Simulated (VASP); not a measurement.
MnO2: single point with PBEsol+U

MnO2:

```
Mn O
1.0
     9.32000    0.00000    0.00000
     0.00000    2.85000    0.00000
     0.00000    0.00000    4.46000
Mn O
4 8
Direct
  0.64000 0.25000 0.48000
  0.36000 0.75000 0.52000
  0.14000 0.25000 0.02000
  0.86000 0.75000 0.98000
  0.53500 0.75000 0.29000
  0.46500 0.25000 0.71000
  0.03500 0.75000 0.21000
  0.96500 0.25000 0.79000
  0.78500 0.25000 0.19000
  0.21500 0.75000 0.81000
  0.28500 0.25000 0.31000
  0.71500 0.75000 0.69000
```

```yaml
Program: VASP 6.6.1
Task: single point
Functional: PBEsol
Potentials_or_basis: VASP PAW PBE potentials, release 64 (Mn_pv, O)
Cutoff: 600 eV
k_mesh: 2 × 6 × 4
Occupations: fermi-dirac, width 0.05 eV
Spin: no spin polarisation
Hubbard_terms: Mn d U = 3.9 eV
Dipole_correction: no
Further_INCAR_settings: ALGO = Normal; EDIFF = 1e-06; NBANDS = 62
```

- Pressure: -6.6 GPa
- Largest force: 1.548 eV/Å
- Band gap on the k mesh: zero (bands 50 and 51 overlap by 0.61 eV)

Forces in eV/Å, atoms in the order of the input:
```
Mn  -1.220  0.000 -0.952
Mn   1.220  0.000  0.952
Mn  -1.220  0.000  0.952
Mn   1.220  0.000 -0.952
O    0.461  0.000  0.677
O   -0.461  0.000 -0.677
O    0.461  0.000 -0.677
O   -0.461  0.000  0.677
O   -1.041  0.000  0.844
O    1.041  0.000 -0.844
O   -1.041  0.000 -0.844
O    1.041  0.000  0.844
```

Stress tensor (GPa, compression positive):
```
 -7.37   0.00   0.00
  0.00 -11.74   0.00
  0.00   0.00  -0.73
```

Levels at points of the mesh, in eV from the Fermi level:
| k point | band 47 | band 48 | band 49 | band 50 | band 51 | band 52 | band 53 | band 54 |
| --- | --- | --- | --- | --- | --- | --- | --- | --- |
| (0.00, 0.00, 0.00) | -0.65 | -0.56 | -0.37 | -0.35 | -0.08 | -0.02 | 0.18 | 0.94 |
| (0.50, 0.00, 0.00) | -0.82 | -0.82 | -0.30 | -0.30 | -0.14 | -0.14 | 0.49 | 0.49 |
| (0.00, 0.50, 0.00) | -0.36 | -0.36 | -0.06 | -0.06 | 0.12 | 0.12 | 0.89 | 0.89 |
| (0.50, 0.50, 0.00) | -0.59 | -0.59 | 0.06 | 0.06 | 0.06 | 0.06 | 0.89 | 0.89 |
| (0.00, 0.00, 0.50) | -0.74 | -0.74 | -0.55 | -0.55 | -0.35 | -0.35 | 0.88 | 0.88 |
| (0.50, 0.00, 0.50) | -0.66 | -0.66 | -0.61 | -0.61 | -0.53 | -0.53 | 0.80 | 0.80 |
| (0.00, 0.50, 0.50) | -0.58 | -0.58 | -0.09 | -0.09 | 0.11 | 0.11 | 0.71 | 0.71 |
| (0.50, 0.50, 0.50) | -0.72 | -0.72 | 0.02 | 0.02 | 0.02 | 0.02 | 0.71 | 0.71 |

Eigenvalues of the final occupation matrices:
```tsv
site	spin	trace	eigenvalues
site 1 d	1	2.53	0.25 0.37 0.39 0.75 0.77
site 1 d	2	2.53	0.25 0.37 0.39 0.75 0.77
site 2 d	1	2.53	0.25 0.37 0.39 0.75 0.77
site 2 d	2	2.53	0.25 0.37 0.39 0.75 0.77
site 3 d	1	2.53	0.25 0.37 0.39 0.75 0.77
site 3 d	2	2.53	0.25 0.37 0.39 0.75 0.77
site 4 d	1	2.53	0.25 0.37 0.39 0.75 0.77
site 4 d	2	2.53	0.25 0.37 0.39 0.75 0.77
```

It took 11 min on 1 thread of Intel Xeon 8259CL, with other jobs on the host, peak memory 0.33 GiB.

Caveat: the k points lie up to 0.37 Å⁻¹ apart, too coarse for converged energies and pressures of a metal; the PAW data sets were made with another functional, which shifts forces and pressure a little; the run has no spin polarisation; U without spin polarisation on a metal has little footing. Spin polarisation is off, so any magnetic state and its effect on volume and gap are missing.
